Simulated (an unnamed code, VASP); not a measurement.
# Two plane-wave programs on AsPb4

```
As Pb
1.0
     4.25390    0.00000    0.00000
    -2.12695    3.68399    0.00000
     0.00000    0.00000    9.12988
As Pb
1 4
Direct
  0.00000 0.00000 0.00000
  0.33333 0.66667 0.00000
  0.66667 0.33333 0.00000
  0.00000 0.00000 0.37276
  0.00000 0.00000 0.62724
```

Alike in both runs: task relaxation of cell and atoms; functional PBE; k mesh 6 × 6 × 2; occupations gaussian, width 0.1 eV; no spin polarisation.

|  | VASP | unnamed code |
| --- | --- | --- |
| version | VASP 6.6.1 | unnamed code |
| potentials or method | VASP PAW PBE potentials, release 64 (As, Pb_d), cutoff 600 eV | scalar-relativistic, plane waves, PAW |
| valence electrons in the cell | 61 | 71 |

The unnamed code gave:

```
gap on the k mesh at the Fermi level, each at its own relaxed structure (eV) : none
relaxed volume (Å³/atom)                                                     : 47.23
relaxed cell length with the largest relative difference (Å)                 : 5.522
```

**Question.** Which values does VASP return?

**Answer.** gap on the k mesh at the Fermi level, each at its own relaxed structure (eV): none; relaxed volume (Å³/atom): 47.01; relaxed cell length with the largest relative difference (Å): 5.509.

A gap of «none» marks a metal or a gap that the smearing closes. VASP's potentials hold 61 valence electrons a cell and the unnamed code's 71, so a difference there can come from the potentials and not from the codes.

Spin-orbit coupling is off throughout. Noted on VASP's run: the volume moved by over 15 %.

Cost of the runs:

|  | VASP | unnamed code |
| --- | --- | --- |
| wall time | not given | 98 s |
| run on | 1 core | 1 thread |
| processor | virtual AMD Turin | Arm Neoverse V2 |
| launch command | `mpirun -np 1 vasp_std > vasp.out` | `dft run input.yaml --threads 1 --pin off --max-ram 2560MiB --backend cpu --events-out ev --progress --plain --runs-dir out` |

Each time is that of a single run on a shared host, so it is rough. The unnamed code's time covers its whole relaxation, of 14 steps. The unnamed code was a development build. These times show the scale of the cost.
